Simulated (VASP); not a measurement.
Runs of VASP 6.6.1 on BP. The structure is that of space group F-43m (No. 216), or close to it. The cells are those of the table. 

```tsv
task	cell	cutoff (eV)	ions in elastic constants	gap on the mesh (eV)	pressure (GPa)
single point	a = 3.153 Å, angles 60.0°, 2 atoms	520	-	1.05	7.6
single point	a = 3.196, b = 3.180, c = 3.180 Å, angles 60.3, 59.8, 59.8°, 2 atoms	520	-	0.94	1.8
single point	a = 3.196 Å, angles 60.0°, 2 atoms	520	-	(b)	0.3
single point	a = 3.220 Å, angles 60.0°, 2 atoms	520	-	1.14	-3.4
single point	a = 3.194 Å, angles 60.0°, 2 atoms	520	-	(a)	0.5
single point	a = 3.238 Å, angles 60.0°, 2 atoms	520	-	1.16	-6.1
single point	a = 3.217 Å, angles 60.0°, 2 atoms	520	-	1.14	-3.1
```

Alike in all rows: level PBEsol; potentials or basis VASP PAW PBE potentials, release 64 (B, P); no spin polarisation; k mesh 12 × 12 × 12; smearing gaussian 0.05 eV.

Fill in the values left out.

(a) 1.11; (b) 0.70.

Caveats: the PAW data sets were made with another functional, which shifts forces and pressure a little.

A k mesh can miss the band edges.

Timing: 7 timed runs behind this (PBEsol single point; inputs of 2 atoms) needed 7.9 to 28 s of wall time each (median 9.9 s), on one MPI rank of Intel Xeon 6975P-C. Launch command: `mpirun -np 1 vasp_std > vasp.out`. The hosts were shared, so the times are rough.
